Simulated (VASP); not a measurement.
## ZnNi: relaxation of cell and atoms with LDA

The system is ZnNi.

```
Zn Ni
1.0
     2.80663    0.00000    0.00000
     0.00000    2.80663    0.00000
     0.00000    0.00000    2.80663
Zn Ni
1 1
Cartesian
  1.4033 1.4033 1.4033
  0.0000 0.0000 0.0000
```

```yaml
Program: VASP 6.6.1
Task: relaxation of cell and atoms
Functional: LDA
Potentials_or_basis: VASP PAW LDA potentials, release 64 (Zn, Ni)
Cutoff: 600 eV
k_mesh: 14 × 14 × 14
Occupations: fermi-dirac, width 0.15 eV
Spin: no spin polarisation
Dipole_correction: no
Further_INCAR_settings: ALGO = Normal; EDIFF = 1e-07; IBRION = 2; EDIFFG = -0.001; NSW = 80; ISIF = 3
```

```
Relaxed volume                        : 11.12 Å³/atom
Relaxed cell                          : a = 2.812 Å, b = 2.812 Å, c = 2.812 Å, α = 90.00°, β = 90.00°, γ = 90.00°
Space group after relaxing (to 0.1 Å) : Pm-3m (No. 221)
Energy gained by relaxing             : 0.2 meV/atom
Ionic steps                           : 5
Pressure after relaxing               : 0.0 GPa
Band gap on the k mesh                : zero (bands 11 and 12 overlap by 5.93 eV)
```

The path:
```csv
step,energy change (eV),largest force (eV/Å),pressure (GPa),volume (Å³)
1,0.0000,0.0000,1.05,22.11
2,-0.0002,0.0000,-0.81,22.34
3,-0.0005,0.0000,-0.02,22.24
4,-0.0005,0.0000,0.02,22.24
5,-0.0005,0.0000,0.00,22.24
```

Final structure:
```xyz
2
Lattice="2.8121 0.0000 0.0000 0.0000 2.8121 0.0000 0.0000 0.0000 2.8121" Properties=species:S:1:pos:R:3 pbc="T T T"
Zn    1.4061    1.4061    1.4061
Ni    2.8121    0.0000    0.0000
```

Levels at points of the mesh, in eV from the Fermi level:
```
           k point  band 8  band 9  band 10  band 11  band 12  band 13  band 14  band 15
(0.00, 0.00, 0.00)   -2.40   -1.02    -1.02    -1.02     7.52     7.52     7.52    13.38
(0.50, 0.00, 0.00)   -2.58   -1.91    -1.91    -1.13    -0.17    13.82    13.82    14.67
(0.50, 0.50, 0.00)   -1.56   -1.56    -1.28    -1.28    -0.70     3.84     4.19    15.81
(0.50, 0.50, 0.50)   -3.58   -0.67    -0.67     5.23     5.69     5.69     5.69     6.30
```

It took 64 s on 1 thread of Intel(R) Xeon(R) Processor (Emerald Rapids), on a shared host, peak memory 0.18 GiB.

Spin polarisation is off, so any magnetic state and its effect on volume and gap are missing.
